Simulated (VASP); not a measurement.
# SrTiO3 (Pm-3m) in VASP: single point with PBE

Aim: the single point of SrTiO3 with PBE.

All numbers are computed with VASP 6.6.1; they aren't measurements. Logs are shortened: lines on timing, memory, paths and dates and some standing lists are left out, and cuts for length are marked.

## Step 1: The cell of the first run

It takes space group Pm-3m (No. 221, cubic). Conventional cell: a = 3.898 Å, b = 3.898 Å, c = 3.898 Å, α = 90.00°, β = 90.00°, γ = 90.00°. Sr (site symmetry m-3m) has 12 O at 2.76 Å and 8 Ti at 3.38 Å within 3.6 Å. Within 2.6 Å of Ti (site symmetry m-3m) lie 6 O at 1.95 Å. O (site symmetry 4/mmm) has 2 Ti at 1.95 Å within 2.6 Å.

## Step 2: Single point, PBE

INCAR

```
PREC = Accurate
ENCUT = 600
EDIFF = 1E-6
ISMEAR = 0
SIGMA = 0.02
LREAL = False
LASPH = True
NELM = 120
ALGO = Normal
ISIF = 2
LWAVE = False
LCHARG = False
GGA = PE
NBANDS = 28
GGA_COMPAT = False
```

KPOINTS

```
regular mesh
0
Gamma
  8 8 8
```

POSCAR

```
SrTiO3
1.0
    3.8975689302      0.0000000000      0.0000000000
    0.0000000000      3.8975689302      0.0000000000
    0.0000000000      0.0000000000      3.8975689302
Sr Ti O
1 1 3
Direct
    0.0000000000      0.0000000000      0.0000000000
    0.5000000000      0.5000000000      0.5000000000
    0.5000000000      0.5000000000      0.0000000000
    0.0000000000      0.5000000000      0.5000000000
    0.5000000000      0.0000000000      0.5000000000
```

Potentials or basis: VASP PAW PBE potentials, release 64 (Sr_sv, Ti_sv, O).

The run is started by

```bash
cat potpaw_PBE.64/Sr_sv/POTCAR potpaw_PBE.64/Ti_sv/POTCAR potpaw_PBE.64/O/POTCAR > POTCAR
mpirun -np 1 vasp_std > vasp.out
```

OUTCAR:

```text
PREC = Accurate
   ENCUT = 600
   EDIFF = 1E-6
   ISMEAR = 0
   LREAL = False
   LASPH = True
   NELM = 120
   ISIF = 2
   GGA = PE

 ion  position               nearest neighbor table
   1  0.000  0.000  0.000-   3 2.76   4 2.76   5 2.76   4 2.76   5 2.76   3 2.76   4 2.76   4 2.76
                             3 2.76   5 2.76   5 2.76   3 2.76   2 3.38   2 3.38   2 3.38   2 3.38
   2  0.500  0.500  0.500-   3 1.95   4 1.95   5 1.95   3 1.95   5 1.95   4 1.95   1 3.38   1 3.38
                             1 3.38   1 3.38   1 3.38   1 3.38   1 3.38   1 3.38
   3  0.500  0.500  0.000-   2 1.95   2 1.95   1 2.76   1 2.76   1 2.76   1 2.76
   4  0.000  0.500  0.500-   2 1.95   2 1.95   1 2.76   1 2.76   1 2.76   1 2.76
   5  0.500  0.000  0.500-   2 1.95   2 1.95   1 2.76   1 2.76   1 2.76   1 2.76

  LATTYP: Found a simple cubic cell.
 ALAT       =     3.8975689302

  Lattice vectors:

 A1 = (   3.8975689302,   0.0000000000,   0.0000000000)
 A2 = (   0.0000000000,   3.8975689302,   0.0000000000)
 A3 = (   0.0000000000,   0.0000000000,   3.8975689302)

Analysis of symmetry for initial positions (statically):
=====================================================================
 Subroutine PRICEL returns:
 Original cell was already a primitive cell.

 Routine SETGRP: Setting up the symmetry group for a
 simple cubic supercell.

 Subroutine GETGRP returns: Found 48 space group operations
 (whereof 48 operations were pure point group operations)
 out of a pool of 48 trial point group operations.

The static configuration has the point symmetry O_h .

Analysis of symmetry for dynamics (positions and initial velocities):
=====================================================================
 Subroutine PRICEL returns:
 Original cell was already a primitive cell.

 Routine SETGRP: Setting up the symmetry group for a
 simple cubic supercell.

 Subroutine GETGRP returns: Found 48 space group operations
 (whereof 48 operations were pure point group operations)
 out of a pool of 48 trial point group operations.

The dynamic configuration has the point symmetry O_h .

 Subroutine INISYM returns: Found 48 space group operations
 (whereof 48 operations are pure point group operations),
 and found     1 'primitive' translations

----------------------------------------------------------------------------------------

                                     Primitive cell

  volume of cell :      59.2081

  direct lattice vectors                    reciprocal lattice vectors
     3.897568930  0.000000000  0.000000000     0.256570190  0.000000000  0.000000000
     0.000000000  3.897568930  0.000000000     0.000000000  0.256570190  0.000000000
     0.000000000  0.000000000  3.897568930     0.000000000  0.000000000  0.256570190

  length of vectors
     3.897568930  3.897568930  3.897568930     0.256570190  0.256570190  0.256570190

  position of ions in fractional coordinates (direct lattice)
     0.000000000  0.000000000  0.000000000
     0.500000000  0.500000000  0.500000000
     0.500000000  0.500000000  0.000000000
     0.000000000  0.500000000  0.500000000
     0.500000000  0.000000000  0.500000000

  ion indices of the primitive-cell ions
   primitive index   ion index
                 1           1
                 2           2
                 3           3
                 4           4
                 5           5

----------------------------------------------------------------------------------------

 KPOINTS: regular mesh

Automatic generation of k-mesh.
 Grid dimensions read from file:
 generate k-points for:    8    8    8

 Generating k-lattice:

  Cartesian coordinates                     Fractional coordinates (reciprocal lattice)
     0.032071274  0.000000000  0.000000000     0.125000000  0.000000000  0.000000000
     0.000000000  0.032071274  0.000000000     0.000000000  0.125000000  0.000000000
     0.000000000  0.000000000  0.032071274     0.000000000  0.000000000  0.125000000

  Length of vectors
     0.032071274  0.032071274  0.032071274

  Shift w.r.t. Gamma in fractional coordinates (k-lattice)
     0.000000000  0.000000000  0.000000000

 Subroutine IBZKPT returns following result:
 ===========================================

 Found     35 irreducible k-points:

 Following reciprocal coordinates:
            Coordinates               Weight
  0.000000  0.000000  0.000000      1.000000
  0.125000  0.000000  0.000000      6.000000
  0.250000  0.000000  0.000000      6.000000
  0.375000  0.000000  0.000000      6.000000
  0.500000  0.000000  0.000000      3.000000
  0.125000  0.125000  0.000000     12.000000
[... 16 lines left out ...]
  0.375000  0.375000  0.125000     24.000000
  0.500000  0.375000  0.125000     24.000000
 [... further k-points ...]
   k-points           NKPTS =     35   k-points in BZ     NKDIM =     35   number of bands    NBANDS=     28
   number of dos      NEDOS =    301   number of ions     NIONS =      5
   total plane-waves  NPLWV =  32768
   dimension x,y,z NGX =    32 NGY =   32 NGZ =   32
   dimension x,y,z NGXF=    64 NGYF=   64 NGZF=   64
   ions per type =               1   1   3
   NGX,Y,Z   is equivalent  to a cutoff of  13.65, 13.65, 13.65 a.u.
   NGXF,Y,Z  is equivalent  to a cutoff of  27.30, 27.30, 27.30 a.u.
 SYSTEM =  unknown system
   PREC   = accura    normal or accurate (medium, high low for compatibility)
   ISTART =      0    job   : 0-new  1-cont  2-samecut
   ICHARG =      2    charge: 1-file 2-atom 10-const
   ISPIN  =      1    spin polarized calculation?
   LNONCOLLINEAR =      F non collinear calculations
   LSORBIT =      F    spin-orbit coupling
   LASPH  =      T    aspherical Exc in radial PAW
   ENCUT  =  600.0 eV  44.10 Ry    6.64 a.u.   7.78  7.78  7.78*2*pi/ulx,y,z
   NELM   =    120;   NELMIN=  2; NELMDL= -5     # of ELM steps
   EDIFF  = 0.1E-05   stopping-criterion for ELM
   LREAL  =      F    real-space projection
   EDIFFG = 0.1E-04   stopping-criterion for IOM
   NSW    =      0    number of steps for IOM
   IBRION =     -1    ionic relax: 0-MD 1-quasi-New 2-CG
   NFREE  =      0    steps in history (QN), initial steepest desc. (CG)
   ISIF   =      2    stress and relaxation
   ISYM   =      2    0-nonsym 1-usesym 2-fastsym
   POTIM  = 0.5000    time-step for ionic-motion
   TEBEG  =    0.0;   TEEND  =   0.0 temperature during run
   PSTRESS=    0.0 pullay stress
   NELECT =      40.0000    total number of electrons
   NUPDOWN=      -1.0000    fix difference up-down
   EMIN   =  10.00;   EMAX   =-10.00  energy-range for DOS
   EFERMI =   0.00;   METHOD = LEGACY
   ISMEAR =     0;   SIGMA  =   0.02  broadening in eV -4-tet -1-fermi 0-gaus
   EFERMI_NEDOS =   21; number of points for ismear=-14 and -15
   IALGO  =     38    algorithm
   IMIX   =      4    mixing-type and parameters
     AMIX     =   0.40;   BMIX     =  1.00
     AMIX_MAG =   1.60;   BMIX_MAG =  1.00
  volume/ion in A,a.u.               =      11.84        79.91
  Fermi-wavevector in a.u.,A,eV,Ry     =   1.436485  2.714563 28.075465  2.063488
  Thomas-Fermi vector in A             =   2.555668
   LORBIT       =      0    0 simple, 1 ext, 2 COOP (PROOUT), +10 PAW based schemes
   GGA     = PE    functional components
   LHFCALC =     F    Hartree Fock is set to
   AEXX    =    0.0000 exact exchange contribution
   IVDW    =     0    specifies the selected vdW correction
   LEPSILON=     F    determine dielectric tensor
   LRPA    =     F    only Hartree local field effects (RPA)
 non-spin polarized calculation
 Gauss-broadening in eV      SIGMA  =   0.02
  energy-cutoff  :      600.00
  volume of cell :       59.21
 maximum number of plane-waves:      2000
 NGX is ok and might be reduce to    32
   NGX = 15   NGY = 15   NGZ = 15

 number of electron      39.9999981 magnetization

 Free energy of the ion-electron system (eV)
  ---------------------------------------------------
  ext. energy  EPLUGINS =         0.00000000
  ---------------------------------------------------
  free energy    TOTEN  =       -40.07129281 eV

  energy without entropy =      -40.07129281  energy(sigma->0) =      -40.07129281

 E-fermi :   4.3300     XC(G=0): -11.3009

 val. band max:        4.2108376847   @ k =   0.5000   0.5000   0.5000
 cond. band min:       6.0782310858   @ k =   0.0000   0.0000   0.0000
 fundamental gap:      1.8673934011
 Fermi energy:         4.3299618394

 k-point     1 :       0.0000    0.0000    0.0000
  band No.  band energies     occupation
      1     -52.2296      2.00000
      2     -28.5611      2.00000
      3     -28.4799      2.00000
      4     -28.4799      2.00000
      5     -28.4799      2.00000
      6     -13.2384      2.00000
[... 20 lines left out ...]
     27       9.6205      0.00000
     28      10.4746      0.00000

 k-point     2 :       0.1250    0.0000    0.0000
  band No.  band energies     occupation
      1     -52.2294      2.00000
      2     -28.5799      2.00000
      3     -28.4795      2.00000
      4     -28.4795      2.00000
      5     -28.4683      2.00000
      6     -13.2448      2.00000
[... 20 lines left out ...]
     27       9.8988      0.00000
     28      10.8471      0.00000

 k-point     3 :       0.2500    0.0000    0.0000
  band No.  band energies     occupation
      1     -52.2288      2.00000
      2     -28.6167      2.00000
      3     -28.4784      2.00000
      4     -28.4784      2.00000
      5     -28.4487      2.00000
      6     -13.3109      2.00000
[... 20 lines left out ...]
     27      10.5673      0.00000
     28      11.8624      0.00000

 k-point     4 :       0.3750    0.0000    0.0000
  band No.  band energies     occupation
      1     -52.2283      2.00000
      2     -28.6485      2.00000
      3     -28.4774      2.00000
      4     -28.4774      2.00000
      5     -28.4337      2.00000
      6     -13.4177      2.00000
[... 578 lines left out ...]
     27      12.3767      0.00000
     28      12.6579      0.00000

 k-point    23 :       0.3750    0.3750    0.1250
  band No.  band energies     occupation
      1     -52.2267      2.00000
      2     -28.5850      2.00000
      3     -28.5401      2.00000
      4     -28.4876      2.00000
      5     -28.4733      2.00000
      6     -12.8280      2.00000
[... 20 lines left out ...]
     27      12.4415      0.00000
     28      12.8837      0.00000

 k-point    24 :       0.5000    0.3750    0.1250
  band No.  band energies     occupation
      1     -52.2265      2.00000
      2     -28.5784      2.00000
      3     -28.5397      2.00000
      4     -28.4895      2.00000
      5     -28.4853      2.00000
      6     -12.7387      2.00000
[... 20 lines left out ...]
     27      12.4781      0.00000
     28      12.9922      0.00000

 [... further k-points ...]

------------------------ aborting loop because EDIFF is reached ----------------------------------------

  FORCE on cell =-STRESS in cart. coord.  units (eV):
  Direction    XX          YY          ZZ          XY          YZ          ZX
  --------------------------------------------------------------------------------------
  -------------------------------------------------------------------------------------
  Total        2.1754134      2.1754134      2.1754134     -0.0000000     -0.0000000      0.0000000
  in kB       58.8668740     58.8668740     58.8668740     -0.0000000     -0.0000000      0.0000000
  external PRESSURE =      58.8668740 kB  Pullay stress =       0.0000000 kB

 VOLUME and BASIS-vectors are now :
 -----------------------------------------------------------------------------
  energy-cutoff  :      600.00
  volume of cell :       59.21
      direct lattice vectors                 reciprocal lattice vectors
     3.897568930  0.000000000  0.000000000     0.256570190  0.000000000  0.000000000
     0.000000000  3.897568930  0.000000000     0.000000000  0.256570190  0.000000000
     0.000000000  0.000000000  3.897568930     0.000000000  0.000000000  0.256570190

 POSITION                                       TOTAL-FORCE (eV/Angst)
 -----------------------------------------------------------------------------------
      0.00000      0.00000      0.00000         0.000000      0.000000      0.000000
      1.94878      1.94878      1.94878         0.000000      0.000000      0.000000
      1.94878      1.94878      0.00000         0.000000      0.000000      0.000000
      0.00000      1.94878      1.94878         0.000000      0.000000      0.000000
      1.94878      0.00000      1.94878         0.000000      0.000000      0.000000
 -----------------------------------------------------------------------------------
    total drift:                                0.000000     -0.000000     -0.000000

  FREE ENERGIE OF THE ION-ELECTRON SYSTEM (eV)
  ---------------------------------------------------
  free  energy   TOTEN  =       -40.0712928136 eV

  energy  without entropy=      -40.0712928136  energy(sigma->0) =      -40.07129281
```

Wall time 66 s (1 thread of Intel Xeon 8481C, shared host); peak memory 0.22 GiB.

Results:

| Property | Result |
| --- | --- |
| Free energy | -40.0713 eV |
| Pressure | 5.9 GPa |
| Band gap on the k mesh | 1.87 eV (least direct gap 2.22 eV) |

Levels at points of the mesh, in eV from the valence-band top:
| k point | band 17 | band 18 | band 19 | band 20 | band 21 | band 22 | band 23 | band 24 |
| --- | --- | --- | --- | --- | --- | --- | --- | --- |
| (0.00, 0.00, 0.00) | -1.18 | -0.35 | -0.35 | -0.35 | 1.87 | 1.87 | 1.87 | 4.35 |
| (0.50, 0.00, 0.00) | -2.37 | -2.00 | -0.73 | -0.73 | 2.04 | 3.81 | 3.81 | 4.36 |
| (0.50, 0.50, 0.00) | -1.72 | -1.57 | -1.57 | -0.09 | 3.82 | 3.82 | 4.27 | 5.34 |
| (0.50, 0.50, 0.50) | -3.75 | 0.00 | 0.00 | 0.00 | 4.50 | 4.50 | 4.50 | 6.97 |

Caveat: the cell stands under pressure. A k mesh can miss the band edges.
